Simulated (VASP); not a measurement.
# BP in VASP: single point with HSE06

Aim: the single point of BP with HSE06.

All numbers are computed with VASP 6.6.1; they aren't measurements. Logs are shortened: lines on timing, memory, paths and dates and some standing lists are left out, and cuts for length are marked.

### Step 1. The cell of the first run

The cell holds a slab with vacuum, 2 atoms: a = 3.233 Å, b = 3.233 Å, c = 22.780 Å, α = 90.00°, β = 90.00°, γ = 120.00°.

### Step 2. Single point, HSE06

Input file POSCAR:

```
BP
1.0
    3.2329764072      0.0000000000      0.0000000000
   -1.6164882036      2.7998396985      0.0000000000
    0.0000000000      0.0000000000     22.7800000000
B P
1 1
Direct
    0.3333333333      0.6666666667      0.3309273095
    0.6666666667      0.3333333333      0.3312306442
```

Input file INCAR.step1:

```
ALGO = Normal ; DIPOL = 0.5 0.5 0.331
EDIFF = 1E-5 ; ENCUT = 420
GGA = PE ; GGA_COMPAT = F
IDIPOL = 3 ; ISIF = 2
ISMEAR = 0 ; LASPH = T
LCHARG = F ; LDIPOL = T
LREAL = F ; LWAVE = T
NBANDS = 11 ; NELM = 120
NELMDL = -8 ; PREC = Accurate
SIGMA = 0.04
```

Input file INCAR.step2:

```
ALGO = Normal ; DIPOL = 0.5 0.5 0.331
EDIFF = 1E-6 ; ENCUT = 420
GGA = PE ; GGA_COMPAT = F
HFSCREEN = 0.2079 ; IDIPOL = 3
ISIF = 2 ; ISMEAR = 0
ISTART = 1 ; LASPH = T
LCHARG = F ; LDIPOL = T
LHFCALC = T ; LREAL = F
LWAVE = F ; NBANDS = 11
NELM = 120 ; PREC = Accurate
PRECFOCK = Normal ; SIGMA = 0.04
```

Input file KPOINTS:

```
k-points
0
Gamma
  6 6 1
```

Potentials or basis: VASP PAW PBE potentials, release 64 (B, P).

Launch:

```console
$ cat potpaw_PBE.64/B/POTCAR potpaw_PBE.64/P/POTCAR > POTCAR
$ cp INCAR.step1 INCAR
$ mpirun -np 1 vasp_std > vasp.out
$ cp INCAR.step2 INCAR
$ mpirun -np 1 vasp_std > vasp.out
```

OUTCAR:

```text
EDIFF = 1E-6
   ENCUT = 420
   GGA = PE
   HFSCREEN = 0.2079
   ISIF = 2
   ISMEAR = 0
   ISTART = 1
   LASPH = T
   LHFCALC = T
   LREAL = F
   NELM = 120
   PREC = Accurate
   PRECFOCK = Normal

 ion  position               nearest neighbor table
   1  0.333  0.667  0.331-   2 1.87   2 1.87   2 1.87
   2  0.667  0.333  0.331-   1 1.87   1 1.87   1 1.87

  LATTYP: Found a hexagonal cell.
 ALAT       =     3.2329764072
 C/A-ratio  =     7.0461386446

  Lattice vectors:

 A1 = (   3.2329764072,   0.0000000000,   0.0000000000)
 A2 = (  -1.6164882036,   2.7998396985,   0.0000000000)
 A3 = (   0.0000000000,   0.0000000000,  22.7800000000)

Analysis of symmetry for initial positions (statically):
=====================================================================
 Subroutine PRICEL returns:
 Original cell was already a primitive cell.

 Routine SETGRP: Setting up the symmetry group for a
 hexagonal supercell.

 Subroutine GETGRP returns: Found  6 space group operations
 (whereof  6 operations were pure point group operations)
 out of a pool of 24 trial point group operations.

The static configuration has the point symmetry C_3v.

Analysis of symmetry for dynamics (positions and initial velocities):
=====================================================================
 Subroutine PRICEL returns:
 Original cell was already a primitive cell.

 Routine SETGRP: Setting up the symmetry group for a
 hexagonal supercell.

 Subroutine GETGRP returns: Found  6 space group operations
 (whereof  6 operations were pure point group operations)
 out of a pool of 24 trial point group operations.

The dynamic configuration has the point symmetry C_3v.

 Subroutine INISYM returns: Found  6 space group operations
 (whereof  6 operations are pure point group operations),
 and found     1 'primitive' translations

----------------------------------------------------------------------------------------

                                     Primitive cell

  volume of cell :     206.2004

  direct lattice vectors                    reciprocal lattice vectors
     3.232976407  0.000000000  0.000000000     0.309312495  0.178581652  0.000000000
    -1.616488204  2.799839699  0.000000000     0.000000000  0.357163305  0.000000000
     0.000000000  0.000000000 22.780000000     0.000000000  0.000000000  0.043898156

  length of vectors
     3.232976407  3.232976407 22.780000000     0.357163305  0.357163305  0.043898156

  position of ions in fractional coordinates (direct lattice)
     0.333333333  0.666666667  0.330927309
     0.666666667  0.333333333  0.331230644

  ion indices of the primitive-cell ions
   primitive index   ion index
                 1           1
                 2           2

----------------------------------------------------------------------------------------

 KPOINTS: k-points

Automatic generation of k-mesh.
 Grid dimensions read from file:
 generate k-points for:    6    6    1

 Generating k-lattice:

  Cartesian coordinates                     Fractional coordinates (reciprocal lattice)
     0.051552083  0.029763609  0.000000000     0.166666667  0.000000000  0.000000000
     0.000000000  0.059527217  0.000000000     0.000000000  0.166666667  0.000000000
     0.000000000  0.000000000  0.043898156     0.000000000  0.000000000  1.000000000

  Length of vectors
     0.059527217  0.059527217  0.043898156

  Shift w.r.t. Gamma in fractional coordinates (k-lattice)
     0.000000000  0.000000000  0.000000000

 Subroutine IBZKPT returns following result:
 ===========================================

 Found      7 irreducible k-points:

 Following reciprocal coordinates:
            Coordinates               Weight
  0.000000  0.000000  0.000000      1.000000
  0.166667 -0.000000  0.000000      6.000000
  0.333333 -0.000000  0.000000      6.000000
  0.500000  0.000000  0.000000      3.000000
  0.166667  0.166667  0.000000      6.000000
  0.333333  0.166667  0.000000     12.000000
  0.333333  0.333333  0.000000      2.000000
   k-points           NKPTS =      7   k-points in BZ     NKDIM =     36   number of bands    NBANDS=     11
   number of dos      NEDOS =    301   number of ions     NIONS =      2
   total plane-waves  NPLWV =  92160
   dimension x,y,z NGX =    24 NGY =   24 NGZ =  160
   dimension x,y,z NGXF=    48 NGYF=   48 NGZF=  320
   ions per type =               1   1
   NGX,Y,Z   is equivalent  to a cutoff of  12.34, 12.34, 11.68 a.u.
   NGXF,Y,Z  is equivalent  to a cutoff of  24.68, 24.68, 23.35 a.u.
 SYSTEM =  unknown system
   PREC   = accura    normal or accurate (medium, high low for compatibility)
   ISTART =      1    job   : 0-new  1-cont  2-samecut
   ICHARG =      0    charge: 1-file 2-atom 10-const
   ISPIN  =      1    spin polarized calculation?
   LNONCOLLINEAR =      F non collinear calculations
   LSORBIT =      F    spin-orbit coupling
   LASPH  =      T    aspherical Exc in radial PAW
   ENCUT  =  420.0 eV  30.87 Ry    5.56 a.u.   5.40  5.40 38.07*2*pi/ulx,y,z
   NELM   =    120;   NELMIN=  2; NELMDL=  0     # of ELM steps
   EDIFF  = 0.1E-05   stopping-criterion for ELM
   LREAL  =      F    real-space projection
   EDIFFG = 0.1E-04   stopping-criterion for IOM
   NSW    =      0    number of steps for IOM
   IBRION =     -1    ionic relax: 0-MD 1-quasi-New 2-CG
   NFREE  =      0    steps in history (QN), initial steepest desc. (CG)
   ISIF   =      2    stress and relaxation
   ISYM   =      3    0-nonsym 1-usesym 2-fastsym
   POTIM  = 0.5000    time-step for ionic-motion
   TEBEG  =    0.0;   TEEND  =   0.0 temperature during run
   PSTRESS=    0.0 pullay stress
   NELECT =       8.0000    total number of electrons
   NUPDOWN=      -1.0000    fix difference up-down
   EMIN   =  10.00;   EMAX   =-10.00  energy-range for DOS
   EFERMI =   0.00;   METHOD = LEGACY
   ISMEAR =     0;   SIGMA  =   0.04  broadening in eV -4-tet -1-fermi 0-gaus
   EFERMI_NEDOS =   21; number of points for ismear=-14 and -15
   IALGO  =     38    algorithm
   IMIX   =      1    mixing-type and parameters
     AMIX     =   0.40;   BMIX     =  1.00
     AMIX_MAG =   1.60;   BMIX_MAG =  1.00
  volume/ion in A,a.u.               =     103.10       695.75
  Fermi-wavevector in a.u.,A,eV,Ry     =   0.554211  1.047307  4.179025  0.307150
  Thomas-Fermi vector in A             =   1.587418
   LORBIT       =      0    0 simple, 1 ext, 2 COOP (PROOUT), +10 PAW based schemes
   GGA     = PE    functional components
   LHFCALC =     T    Hartree Fock is set to
   PRECFOCK=normal    Normal, Fast or Accurate (Low or Medium for compatibility)
   ENCUT4O =  -1.0   cutoff for four orbital integrals eV
   NKREDX  =     1    reduce k-point grid by
   NKREDY  =     1    reduce k-point grid by
   NKREDZ  =     1    reduce k-point grid by
   AEXX    =    0.2500 exact exchange contribution
   HFSCREEN=    0.2079 screening length (either q_TF or 0.3 A-1)
   HFSCREENC=   0.2079 screening length for correlation (either q_TF or 0.3 A-1)
   ENCUTFOCK=  -1.0 apply spherical cutoff to Coloumb kernel
   IVDW    =     0    specifies the selected vdW correction
   LEPSILON=     F    determine dielectric tensor
   LRPA    =     F    only Hartree local field effects (RPA)
 non-spin polarized calculation
 Gauss-broadening in eV      SIGMA  =   0.04
  energy-cutoff  :      420.00
  volume of cell :      206.20
 maximum number of plane-waves:      4109
 NGX is ok and might be reduce to    24
  NGX = 18; NGY = 18; NGZ =120

 number of electron       7.9999999 magnetization

 dipolmoment           0.000000      0.000000     -0.000053 electrons x Angstroem

 Free energy of the ion-electron system (eV)
  ---------------------------------------------------
  ext. energy  EPLUGINS =         0.00000000
  ---------------------------------------------------
  free energy    TOTEN  =       -13.92944218 eV

  energy without entropy =      -13.92944218  energy(sigma->0) =      -13.92944218

 E-fermi :  -3.8291     XC(G=0):  -1.5568

 val. band max:       -4.0647491175   @ k =   0.3333   0.3333   0.0000
 cond. band min:      -2.6663770480   @ k =   0.3333   0.3333   0.0000
 fundamental gap:      1.3983720695
 Fermi energy:        -3.8290874146

 k-point     1 :       0.0000    0.0000    0.0000
  band No.  band energies     occupation
      1     -19.2948      2.00000
      2      -8.7135      2.00000
      3      -6.1260      2.00000
      4      -6.1260      2.00000
      5       0.2470      0.00000
      6       1.3157      0.00000
      7       1.4232      0.00000
      8       1.4232      0.00000
      9       1.5440      0.00000
     10       2.2669      0.00000
     11       2.2898      0.00000

 k-point     2 :       0.1667   -0.0000    0.0000
  band No.  band energies     occupation
      1     -18.8362      2.00000
      2      -8.1951      2.00000
      3      -8.0665      2.00000
      4      -6.8371      2.00000
      5       0.6116      0.00000
      6       0.8888      0.00000
      7       1.8388      0.00000
      8       2.0810      0.00000
      9       2.8138      0.00000
     10       3.0610      0.00000
     11       3.0817      0.00000

 k-point     3 :       0.3333   -0.0000    0.0000
  band No.  band energies     occupation
      1     -17.5314      2.00000
      2     -11.3557      2.00000
      3      -7.8548      2.00000
      4      -6.7072      2.00000
      5      -0.1997      0.00000
      6       0.1926      0.00000
      7       2.3373      0.00000
      8       3.4161      0.00000
      9       3.6760      0.00000
     10       4.3933      0.00000
     11       4.6401      0.00000

 k-point     4 :       0.5000    0.0000    0.0000
  band No.  band energies     occupation
      1     -16.2360      2.00000
      2     -13.4150      2.00000
      3      -8.2550      2.00000
      4      -5.2196      2.00000
      5      -2.0601      0.00000
      6      -0.5488      0.00000
      7       4.4455      0.00000
      8       5.2510      0.00000
      9       5.8464      0.00000
     10       6.0383      0.00000
     11       6.3134      0.00000

 k-point     5 :       0.1667    0.1667    0.0000
  band No.  band energies     occupation
      1     -17.9472      2.00000
      2     -10.0965      2.00000
      3      -8.3675      2.00000
      4      -7.1812      2.00000
      5       1.3249      0.00000
      6       1.5420      0.00000
      7       1.9208      0.00000
      8       2.8697      0.00000
      9       3.1295      0.00000
     10       3.2863      0.00000
     11       3.8504      0.00000

 k-point     6 :       0.3333    0.1667    0.0000
  band No.  band energies     occupation
      1     -16.4150      2.00000
      2     -12.6058      2.00000
      3      -9.5449      2.00000
      4      -5.3885      2.00000
      5      -1.4539      0.00000
      6       1.6114      0.00000
      7       3.8082      0.00000
      8       4.2728      0.00000
      9       5.2536      0.00000
     10       5.2866      0.00000
     11       5.7215      0.00000

 k-point     7 :       0.3333    0.3333    0.0000
  band No.  band energies     occupation
      1     -15.5181      2.00000
      2     -13.0424      2.00000
      3     -11.0127      2.00000
      4      -4.0647      2.00000
      5      -2.6664      0.00000
      6       3.0211      0.00000
      7       4.1763      0.00000
      8       5.2216      0.00000
      9       6.3798      0.00000
     10       7.2671      0.00000
     11       7.3186      0.00000

------------------------ aborting loop because EDIFF is reached ----------------------------------------

 vacuum level on the upper side and lower side of the slab       (xc-potential included)        -0.000         0.001

  FORCE on cell =-STRESS in cart. coord.  units (eV):
  Direction    XX          YY          ZZ          XY          YZ          ZX
  --------------------------------------------------------------------------------------
  -------------------------------------------------------------------------------------
  Total       -1.1650772     -1.1650772     -0.0113879      0.0000000     -0.0000000     -0.0000000
  in kB       -9.0526532     -9.0526532     -0.0884842      0.0000000     -0.0000000     -0.0000000
  external PRESSURE =      -6.0645969 kB  Pullay stress =       0.0000000 kB

 VOLUME and BASIS-vectors are now :
 -----------------------------------------------------------------------------
  energy-cutoff  :      420.00
  volume of cell :      206.20
      direct lattice vectors                 reciprocal lattice vectors
     3.232976407  0.000000000  0.000000000     0.309312495  0.178581652  0.000000000
    -1.616488204  2.799839699  0.000000000     0.000000000  0.357163305  0.000000000
     0.000000000  0.000000000 22.780000000     0.000000000  0.000000000  0.043898156

 POSITION                                       TOTAL-FORCE (eV/Angst)
 -----------------------------------------------------------------------------------
     -0.00000      1.86656      7.53852        -0.000000     -0.000000      0.020477
      1.61649      0.93328      7.54543         0.000000      0.000000     -0.020477
 -----------------------------------------------------------------------------------
    total drift:                               -0.000000      0.000000      0.000034

  FREE ENERGIE OF THE ION-ELECTRON SYSTEM (eV)
  ---------------------------------------------------
  free  energy   TOTEN  =       -13.9294421817 eV

  energy  without entropy=      -13.9294421817  energy(sigma->0) =      -13.92944218

 vacuum level on the upper side and lower side of the slab         1.401         1.402
```

Wall time 5.7 min (1 thread of Intel Xeon 8481C, shared host); peak memory 0.39 GiB.

Results:

```yaml
Free_energy: -13.9294 eV
Largest_force: 0.020 eV/Å
Band_gap_on_the_k_mesh: 1.40 eV
```

Forces on the atoms (eV/Å):
```
B    0.000  0.000  0.020
P    0.000  0.000 -0.020
```

Caveat: the PAW data sets were made with another functional, which shifts forces and pressure a little.
